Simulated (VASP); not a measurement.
**ZnS: single point with PBE0**

The system is ZnS.

```
Zn S
1.0
     0.00000    2.75499    2.75499
     2.75499    0.00000    2.75499
     2.75499    2.75499    0.00000
Zn S
1 1
Cartesian
  4.1325 4.1325 4.1325
  0.0000 0.0000 0.0000
```

- Program: VASP 6.6.1
- Task: single point
- Functional: PBE0
- Potentials or basis: VASP PAW PBE potentials, release 64 (Zn, S)
- Cutoff: 520 eV
- k mesh: 5 × 5 × 5
- Occupations: fermi-dirac, width 0.05 eV
- Spin: no spin polarisation
- Dipole correction: no
- Grid for exact exchange (PRECFOCK): Normal
- Further INCAR settings: ALGO = Normal; EDIFF = 1e-06; NBANDS = 16
- Share of exact exchange: 0.25

```yaml
Pressure: -3.4 GPa
Band_gap_on_the_k_mesh: 3.75 eV
```

Levels at points of the mesh, in eV from the valence-band top:
| k point | band 5 | band 6 | band 7 | band 8 | band 9 | band 10 | band 11 | band 12 | band 13 | band 14 |
| --- | --- | --- | --- | --- | --- | --- | --- | --- | --- | --- |
| (0.00, 0.00, 0.00) | -7.33 | -7.33 | 0.00 | 0.00 | 0.00 | 3.75 | 8.44 | 8.44 | 8.44 | 13.74 |

Run time: 9.4 min on 1 thread of Intel(R) Xeon(R) Platinum 8488C (Sapphire Rapids), with other jobs on the host, peak memory 0.17 GiB.

Caveat: the cell stands under tension; the PAW data sets were made with another functional, which shifts forces and pressure a little.
